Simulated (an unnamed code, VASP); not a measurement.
# Al2O3: VASP beside the unnamed code

Contents of INCAR:

```
  PREC = Accurate
  ENCUT = 600
  EDIFF = 1E-6
  ISMEAR = 0
  SIGMA = 0.01
  LREAL = F
  LASPH = T
  NELM = 80
  ALGO = Normal
  ISIF = 3
  LWAVE = F
  LCHARG = F
  GGA = PE
  IBRION = 2
  NSW = 80
  EDIFFG = -0.001
```

File KPOINTS:

```
regular mesh
0
Gamma
  6 6 6
```

The input POSCAR:

```
Al2O3
1.0
    2.4044410060      1.3882046620      4.3746680506
   -2.4044410060      1.3882046620      4.3746680506
    0.0000000000     -2.7764093241      4.3746680506
Al O
4 6
Direct
    0.3521453372      0.3521453372      0.3521453372
    0.1478546628      0.1478546628      0.1478546628
    0.6478546628      0.6478546628      0.6478546628
    0.8521453372      0.8521453372      0.8521453372
    0.5561721818      0.9438278182      0.2500000000
    0.2500000000      0.5561721818      0.9438278182
    0.9438278182      0.2500000000      0.5561721818
    0.4438278182      0.0561721818      0.7500000000
    0.7500000000      0.4438278182      0.0561721818
    0.0561721818      0.7500000000      0.4438278182
```

Input for the unnamed code:

```yaml
crystal:
  lattice:
    - [2.404441006, 1.388204662, 4.3746680506]
    - [-2.404441006, 1.388204662, 4.3746680506]
    - [0.0, -2.7764093241, 4.3746680506]
  atoms:
    - { symbol: Al, position: [0.3521453372, 0.3521453372, 0.3521453372] }
    - { symbol: Al, position: [0.1478546628, 0.1478546628, 0.1478546628] }
    - { symbol: Al, position: [0.6478546628, 0.6478546628, 0.6478546628] }
    - { symbol: Al, position: [0.8521453372, 0.8521453372, 0.8521453372] }
    - { symbol: O, position: [0.5561721818, 0.9438278182, 0.25] }
    - { symbol: O, position: [0.25, 0.5561721818, 0.9438278182] }
    - { symbol: O, position: [0.9438278182, 0.25, 0.5561721818] }
    - { symbol: O, position: [0.4438278182, 0.0561721818, 0.75] }
    - { symbol: O, position: [0.75, 0.4438278182, 0.0561721818] }
    - { symbol: O, position: [0.0561721818, 0.75, 0.4438278182] }
basis:
  ecutwfc: 420
kpoints:
  mp_grid: { grid: [6, 6, 6] }
hamiltonian:
  xc: pbe
scf:
  occupations: { method: fixed }
output:
  forces: true
  stress: true
  eigenvalues: true
relax:
  adjacent_minimum: "off"
  f_tol: 0.001
  max_steps: 60
  cell: { stress_tol: 0.01 }
```

Alike in both runs: task relaxation of cell and atoms; functional PBE; k mesh 6 × 6 × 6; no spin polarisation.

```csv
,VASP,unnamed code
version,VASP 6.6.1,unnamed code
potentials or method,"VASP PAW PBE potentials, release 64 (Al, O)","scalar-relativistic, plane waves, PAW"
plane-wave cutoff (eV),600,420
occupations,"gaussian, width 0.01 eV",fixed
valence electrons in the cell,48,48
```

```csv
,VASP,unnamed code,unnamed code less VASP
"gap on the k mesh at the Fermi level, each at its own relaxed structure (eV)",5.87,5.85,-0.023
relaxed volume (Å³/atom),8.74,8.76,+0.019
relaxed length of the cell vector where the two differ most in proportion (Å),5.177,5.181,+0.0042
```

Run times:

|  | VASP | unnamed code |
| --- | --- | --- |
| wall time | not given | 25 s |
| run on | 1 core | 1 thread |
| processor | AMD EPYC 9R45 (Zen 5) | Intel Xeon at 2.5 GHz (Skylake/Cascade Lake) |
| launch command | `mpirun -np 1 vasp_std > vasp.out` | `dft run input.yaml --threads 1 --pin off --max-ram 2560MiB --backend cpu --events-out ev --progress --plain --runs-dir out` |

Each run was timed once on a host shared with other jobs, which can slow it. The unnamed code's time covers its whole relaxation, of 2 steps. The unnamed code was a development build.
